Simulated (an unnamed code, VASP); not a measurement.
# InPtSe in VASP and in the unnamed code

The input INCAR:

```
ALGO = Normal ; EDIFF = 1E-6
ENCUT = 520 ; ISIF = 2
ISMEAR = -5 ; LASPH = True
LCHARG = False ; LREAL = False
LWAVE = False ; NBANDS = 70
NELM = 100 ; PREC = Accurate
SIGMA = 0.1
```

File KPOINTS:

```
k-points
0
Gamma
  4 4 4
```

The input POSCAR:

```
InPtSe
1.0
    6.1207060000      0.0000000000      0.0000000000
    0.0000000000      6.1207060000      0.0000000000
    0.0000000000      0.0000000000      6.1207060000
Pt In Se
4 4 4
Direct
    0.0001000000      0.0001000000      0.0001000000
    0.4999000000      0.9999000000      0.5001000000
    0.5001000000      0.4999000000      0.9999000000
    0.9999000000      0.5001000000      0.4999000000
    0.6208000000      0.6208000000      0.6208000000
    0.8792000000      0.3792000000      0.1208000000
    0.1208000000      0.8792000000      0.3792000000
    0.3792000000      0.1208000000      0.8792000000
    0.3789000000      0.3789000000      0.3789000000
    0.1211000000      0.6211000000      0.8789000000
    0.8789000000      0.1211000000      0.6211000000
    0.6211000000      0.8789000000      0.1211000000
```

Input for the unnamed code:

```yaml
crystal:
  lattice:
    - [6.120706, 0.0, 0.0]
    - [0.0, 6.120706, 0.0]
    - [0.0, 0.0, 6.120706]
  atoms:
    - { symbol: Pt, position: [0.0001, 0.0001, 0.0001] }
    - { symbol: Pt, position: [0.4999, 0.9999, 0.5001] }
    - { symbol: Pt, position: [0.5001, 0.4999, 0.9999] }
    - { symbol: Pt, position: [0.9999, 0.5001, 0.4999] }
    - { symbol: In, position: [0.6208, 0.6208, 0.6208] }
    - { symbol: In, position: [0.8792, 0.3792, 0.1208] }
    - { symbol: In, position: [0.1208, 0.8792, 0.3792] }
    - { symbol: In, position: [0.3792, 0.1208, 0.8792] }
    - { symbol: Se, position: [0.3789, 0.3789, 0.3789] }
    - { symbol: Se, position: [0.1211, 0.6211, 0.8789] }
    - { symbol: Se, position: [0.8789, 0.1211, 0.6211] }
    - { symbol: Se, position: [0.6211, 0.8789, 0.1211] }
  symmetry: { tolerance: 0.0003 }
kpoints:
  mp_grid: { grid: [4, 4, 4], shift: [0, 0, 0] }
  band_path:
    path:
      - [0.0, 0.0, 0.0]
      - [0.0, 0.5, 0.0]
      - [0.5, 0.5, 0.0]
      - [0.0, 0.0, 0.0]
      - [0.5, 0.5, 0.5]
      - [0.0, 0.5, 0.0]
      - [0.5, 0.5, 0.5]
      - [0.5, 0.5, 0.0]
      - [0.5, 0.0, 0.0]
    npoints: 7
magnetization:
  spin_polarized: false
scf:
  occupations: { method: tetrahedron }
  lower_state_search: "off"
  max_iter: 200
hamiltonian:
  pseudopotentials: { kind: paw }
  xc: lda
basis:
  ecutwfc: 420
  fft_grid_basis: typed
output:
  forces: true
  stress: true
  eigenvalues: true
  bader: true
  populations: true
  elf: true
  write_potential: true
  volumetric_format: npy
  dos:
    e_range: [-12, 8]
    de: 0.05
    projected: { site_lists: { In: [In], Pt: [Pt], Se: [Se] } }
checkpoint:
  read: saved_state
```

Alike in both runs: task single point; functional LDA; k mesh 4 × 4 × 4; occupations tetrahedron; no spin polarisation.

|  | VASP | unnamed code |
| --- | --- | --- |
| version | VASP 6.6.1 | unnamed code |
| potentials or method | VASP PAW LDA potentials, release 64 (Pt, In_d, Se) | PAW plane waves |
| plane-wave cutoff (eV) | 520 | 420 |
| valence electrons in the cell | 116 | 188 |

The unnamed code gave:

| Property | Result |
| --- | --- |
| pressure (GPa) | 9.6 |
| rms of the force components (eV/Å) | 0.764 |

Estimate VASP's values.

pressure (GPa): 10.1; rms of the force components (eV/Å): 0.763.

LDA's correlation is that of Perdew and Zunger in VASP and of Perdew and Wang (1992) in the unnamed code. Atom by atom the forces differ by 0.004 eV/Å (rms over components). VASP's potentials hold 116 valence electrons a cell and the unnamed code's 188, so a difference there can come from the potentials and not from the codes. The unnamed code's warnings: band table not solved further, product built on unsolved table, tetrahedron derivatives may miss energy slope.

Spin-orbit coupling is off throughout.
